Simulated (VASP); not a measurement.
# RuBrCl in VASP: settings compared

RuBrCl is run at these levels: LDA, PBEsol, PBE; tasks: single point.

All numbers are computed with VASP 6.6.1; they aren't measurements. Logs are shortened: lines on timing, memory, paths and dates and some standing lists are left out, and cuts for length are marked.

**1. The cell of the first run**

The cell holds a slab with vacuum, 3 atoms: a = 3.607 Å, b = 3.607 Å, c = 29.956 Å, α = 90.00°, β = 90.00°, γ = 120.00°.

**2. Single point, LDA**

INCAR reads:

```
SYSTEM = RuBrCl
ALGO = Normal ; DIPOL = 0.5 0.5 0.300
EDIFF = 1E-6 ; ENCUT = 520
IDIPOL = 3 ; ISIF = 2
ISMEAR = -1 ; LASPH = .TRUE.
LCHARG = .FALSE. ; LDIPOL = .TRUE.
LREAL = .FALSE. ; LWAVE = .FALSE.
NBANDS = 21 ; NELM = 60
PREC = Accurate ; SIGMA = 0.02
```

KPOINTS reads:

```
k-points
0
G
  12 12 1
  0 0 0
```

POSCAR reads:

```
RuBrCl
1.0
    3.6067980371      0.0000000000      0.0000000000
   -1.8033990186      3.1235787265      0.0000000000
    0.0000000000      0.0000000000     29.9556252544
Ru Cl Br
1 1 1
Direct
    0.0000000000      0.0000000000      0.3015486172
    0.3333333333      0.6666666667      0.3409960928
    0.6666666667      0.3333333333      0.2587885043
```

Potentials or basis: VASP PAW LDA potentials, release 64 (Ru_pv, Cl, Br).

On the command line:

```console
cat potpaw_LDA.64/Ru_pv/POTCAR potpaw_LDA.64/Cl/POTCAR potpaw_LDA.64/Br/POTCAR > POTCAR
mpirun -np 1 vasp_std > vasp.out
```

OUTCAR:

```text
SYSTEM = RuBrCl
   EDIFF = 1E-6
   ENCUT = 520
   ISIF = 2
   ISMEAR = -1
   LASPH = .TRUE.
   LREAL = .FALSE.
   NELM = 60
   PREC = Accurate

 ion  position               nearest neighbor table
   1  0.000  0.000  0.302-   2 2.39   2 2.39   2 2.39   3 2.44   3 2.44   3 2.44
   2  0.333  0.667  0.341-   1 2.39   1 2.39   1 2.39
   3  0.667  0.333  0.259-   1 2.44   1 2.44   1 2.44

  LATTYP: Found a hexagonal cell.
 ALAT       =     3.6067980371
 C/A-ratio  =     8.3053237099

  Lattice vectors:

 A1 = (   3.6067980371,   0.0000000000,   0.0000000000)
 A2 = (  -1.8033990186,   3.1235787265,   0.0000000000)
 A3 = (   0.0000000000,   0.0000000000,  29.9556252544)

Analysis of symmetry for initial positions (statically):
=====================================================================
 Subroutine PRICEL returns:
 Original cell was already a primitive cell.

 Routine SETGRP: Setting up the symmetry group for a
 hexagonal supercell.

 Subroutine GETGRP returns: Found  6 space group operations
 (whereof  6 operations were pure point group operations)
 out of a pool of 24 trial point group operations.

The static configuration has the point symmetry C_3v.

Analysis of symmetry for dynamics (positions and initial velocities):
=====================================================================
 Subroutine PRICEL returns:
 Original cell was already a primitive cell.

 Routine SETGRP: Setting up the symmetry group for a
 hexagonal supercell.

 Subroutine GETGRP returns: Found  6 space group operations
 (whereof  6 operations were pure point group operations)
 out of a pool of 24 trial point group operations.

The dynamic configuration has the point symmetry C_3v.

 Subroutine INISYM returns: Found  6 space group operations
 (whereof  6 operations are pure point group operations),
 and found     1 'primitive' translations

----------------------------------------------------------------------------------------

                                     Primitive cell

  volume of cell :     337.4836

  direct lattice vectors                    reciprocal lattice vectors
     3.606798037  0.000000000  0.000000000     0.277254227  0.160072802  0.000000000
    -1.803399019  3.123578726  0.000000000     0.000000000  0.320145605  0.000000000
     0.000000000  0.000000000 29.955625254     0.000000000  0.000000000  0.033382712

  length of vectors
     3.606798037  3.606798037 29.955625254     0.320145605  0.320145605  0.033382712

  position of ions in fractional coordinates (direct lattice)
     0.000000000  0.000000000  0.301548617
     0.333333333  0.666666667  0.340996093
     0.666666667  0.333333333  0.258788504

  ion indices of the primitive-cell ions
   primitive index   ion index
                 1           1
                 2           2
                 3           3

----------------------------------------------------------------------------------------

 KPOINTS: k-points

Automatic generation of k-mesh.
 Grid dimensions read from file:
 generate k-points for:   12   12    1

 Generating k-lattice:

  Cartesian coordinates                     Fractional coordinates (reciprocal lattice)
     0.023104519  0.013339400  0.000000000     0.083333333  0.000000000  0.000000000
     0.000000000  0.026678800  0.000000000     0.000000000  0.083333333  0.000000000
     0.000000000  0.000000000  0.033382712     0.000000000  0.000000000  1.000000000

  Length of vectors
     0.026678800  0.026678800  0.033382712

  Shift w.r.t. Gamma in fractional coordinates (k-lattice)
     0.000000000  0.000000000  0.000000000

 Subroutine IBZKPT returns following result:
 ===========================================

 Found     19 irreducible k-points:

 Following reciprocal coordinates:
            Coordinates               Weight
  0.000000  0.000000  0.000000      1.000000
  0.083333  0.000000  0.000000      6.000000
  0.166667  0.000000  0.000000      6.000000
  0.250000  0.000000  0.000000      6.000000
  0.333333  0.000000  0.000000      6.000000
  0.416667  0.000000  0.000000      6.000000
[... 11 lines left out ...]
  0.333333  0.250000  0.000000     12.000000
  0.333333  0.333333  0.000000      2.000000
   k-points           NKPTS =     19   k-points in BZ     NKDIM =     19   number of bands    NBANDS=     21
   number of dos      NEDOS =    301   number of ions     NIONS =      3
   total plane-waves  NPLWV = 175616
   dimension x,y,z NGX =    28 NGY =   28 NGZ =  224
   dimension x,y,z NGXF=    56 NGYF=   56 NGZF=  448
   ions per type =               1   1   1
   NGX,Y,Z   is equivalent  to a cutoff of  12.91, 12.91, 12.43 a.u.
   NGXF,Y,Z  is equivalent  to a cutoff of  25.81, 25.81, 24.86 a.u.
 SYSTEM =  RuBrCl
   PREC   = accura    normal or accurate (medium, high low for compatibility)
   ISTART =      0    job   : 0-new  1-cont  2-samecut
   ICHARG =      2    charge: 1-file 2-atom 10-const
   ISPIN  =      1    spin polarized calculation?
   LNONCOLLINEAR =      F non collinear calculations
   LSORBIT =      F    spin-orbit coupling
   LASPH  =      T    aspherical Exc in radial PAW
   ENCUT  =  520.0 eV  38.22 Ry    6.18 a.u.   6.71  6.71 55.70*2*pi/ulx,y,z
   NELM   =     60;   NELMIN=  2; NELMDL= -5     # of ELM steps
   EDIFF  = 0.1E-05   stopping-criterion for ELM
   LREAL  =      F    real-space projection
   EDIFFG = 0.1E-04   stopping-criterion for IOM
   NSW    =      0    number of steps for IOM
   IBRION =     -1    ionic relax: 0-MD 1-quasi-New 2-CG
   NFREE  =      0    steps in history (QN), initial steepest desc. (CG)
   ISIF   =      2    stress and relaxation
   ISYM   =      2    0-nonsym 1-usesym 2-fastsym
   POTIM  = 0.5000    time-step for ionic-motion
   TEBEG  =    0.0;   TEEND  =   0.0 temperature during run
   PSTRESS=    0.0 pullay stress
   NELECT =      28.0000    total number of electrons
   NUPDOWN=      -1.0000    fix difference up-down
   EMIN   =  10.00;   EMAX   =-10.00  energy-range for DOS
   EFERMI =   0.00;   METHOD = LEGACY
   ISMEAR =    -1;   SIGMA  =   0.02  broadening in eV -4-tet -1-fermi 0-gaus
   EFERMI_NEDOS =   21; number of points for ismear=-14 and -15
   IALGO  =     38    algorithm
   IMIX   =      4    mixing-type and parameters
     AMIX     =   0.40;   BMIX     =  1.00
     AMIX_MAG =   1.60;   BMIX_MAG =  1.00
  volume/ion in A,a.u.               =     112.49       759.15
  Fermi-wavevector in a.u.,A,eV,Ry     =   0.714019  1.349301  6.936571  0.509824
  Thomas-Fermi vector in A             =   1.801809
   LORBIT       =      0    0 simple, 1 ext, 2 COOP (PROOUT), +10 PAW based schemes
   GGA     = CA    functional components
   LHFCALC =     F    Hartree Fock is set to
   AEXX    =    0.0000 exact exchange contribution
   IVDW    =     0    specifies the selected vdW correction
   LEPSILON=     F    determine dielectric tensor
   LRPA    =     F    only Hartree local field effects (RPA)
 non-spin polarized calculation
  energy-cutoff  :      520.00
  volume of cell :      337.48
 maximum number of plane-waves:      9125
 NGX is ok and might be reduce to    28
   NGX = 13   NGY = 13   NGZ =111

 number of electron      27.9999993 magnetization

 dipolmoment           0.000000      0.000000      0.040057 electrons x Angstroem

 Free energy of the ion-electron system (eV)
  ---------------------------------------------------
  ext. energy  EPLUGINS =         0.00000000
  ---------------------------------------------------
  free energy    TOTEN  =       -15.55055931 eV

  energy without entropy =      -15.55055931  energy(sigma->0) =      -15.55055931

 E-fermi :  -2.5196     XC(G=0):  -2.2431

 val. band max:       -3.0183211475   @ k =   0.1667   0.0833   0.0000
 cond. band min:      -1.9095862844   @ k =   0.2500   0.0000   0.0000
 fundamental gap:      1.1087348630
 Fermi energy:        -2.5195980369

 k-point     1 :       0.0000    0.0000    0.0000
  band No.  band energies     occupation
      1     -44.9371      2.00000
      2     -44.9371      2.00000
      3     -44.8556      2.00000
      4     -20.4239      2.00000
      5     -19.1786      2.00000
      6      -9.5117      2.00000
[... 13 lines left out ...]
     20       1.7981      0.00000
     21       2.3153      0.00000

 k-point     2 :       0.0833    0.0000    0.0000
  band No.  band energies     occupation
      1     -44.9405      2.00000
      2     -44.9379      2.00000
      3     -44.8550      2.00000
      4     -20.3684      2.00000
      5     -19.1854      2.00000
      6      -9.4512      2.00000
[... 13 lines left out ...]
     20       2.1150      0.00000
     21       2.4293      0.00000

 k-point     3 :       0.1667    0.0000    0.0000
  band No.  band energies     occupation
      1     -44.9500      2.00000
      2     -44.9400      2.00000
      3     -44.8533      2.00000
      4     -20.2118      2.00000
      5     -19.2046      2.00000
      6      -9.3447      2.00000
[... 13 lines left out ...]
     20       2.7316      0.00000
     21       2.8291      0.00000
[... 337 lines left out ...]
 k-point    18 :       0.3333    0.2500    0.0000
  band No.  band energies     occupation
      1     -44.9792      2.00000
      2     -44.9642      2.00000
      3     -44.8454      2.00000
      4     -19.3782      2.00000
      5     -19.3074      2.00000
      6      -9.6872      2.00000
[... 13 lines left out ...]
     20       5.0159      0.00000
     21       5.2768      0.00000

 k-point    19 :       0.3333    0.3333    0.0000
  band No.  band energies     occupation
      1     -44.9733      2.00000
      2     -44.9722      2.00000
      3     -44.8451      2.00000
      4     -19.3512      2.00000
      5     -19.3014      2.00000
      6      -9.3590      2.00000
[... 13 lines left out ...]
     20       4.9079      0.00000
     21       5.2639      0.00000

------------------------ aborting loop because EDIFF is reached ----------------------------------------

 vacuum level on the upper side and lower side of the slab       (xc-potential included)         0.309        -0.323

  FORCE on cell =-STRESS in cart. coord.  units (eV):
  Direction    XX          YY          ZZ          XY          YZ          ZX
  --------------------------------------------------------------------------------------
  -------------------------------------------------------------------------------------
  Total        0.0783279      0.0783279      0.0417271     -0.0000000      0.0000000      0.0000000
  in kB        0.3718557      0.3718557      0.1980960     -0.0000000      0.0000000      0.0000000
  external PRESSURE =       0.3139358 kB  Pullay stress =       0.0000000 kB

 VOLUME and BASIS-vectors are now :
 -----------------------------------------------------------------------------
  energy-cutoff  :      520.00
  volume of cell :      337.48
      direct lattice vectors                 reciprocal lattice vectors
     3.606798037  0.000000000  0.000000000     0.277254227  0.160072802  0.000000000
    -1.803399019  3.123578726  0.000000000     0.000000000  0.320145605  0.000000000
     0.000000000  0.000000000 29.955625254     0.000000000  0.000000000  0.033382712

 POSITION                                       TOTAL-FORCE (eV/Angst)
 -----------------------------------------------------------------------------------
      0.00000      0.00000      9.03308        -0.000000      0.000000     -0.006966
     -0.00000      2.08239     10.21475        -0.000000      0.000000      0.030071
      1.80340      1.04119      7.75217         0.000000     -0.000000     -0.023105
 -----------------------------------------------------------------------------------
    total drift:                                0.000000     -0.000000     -0.000679

  FREE ENERGIE OF THE ION-ELECTRON SYSTEM (eV)
  ---------------------------------------------------
  free  energy   TOTEN  =       -15.5505593110 eV

  energy  without entropy=      -15.5505593110  energy(sigma->0) =      -15.55055931

 vacuum level on the upper side and lower side of the slab         2.232         1.589
```

Run time: 5.8 min. Hardware: 1 thread of Oxide Virtual Turin-like, shared host; peak memory 0.38 GiB.

Results:

* Free energy: -15.5506 eV
* Largest force: 0.030 eV/Å
* Band gap on the k mesh: 1.11 eV (least direct gap 1.12 eV)

Forces in eV/Å, atoms in the order of the input:
```
Ru   0.000  0.000 -0.007
Cl   0.000  0.000  0.030
Br   0.000  0.000 -0.023
```

Levels at points of the mesh, in eV from the valence-band top:
```csv
k point,band 12,band 13,band 14,band 15,band 16,band 17
"(0.00, 0.00, 0.00)",-1.42,-1.42,-0.17,2.07,2.07,3.53
"(0.50, 0.00, 0.00)",-1.28,-0.56,-0.40,1.99,2.01,5.25
```

[end of part 1 of 3]
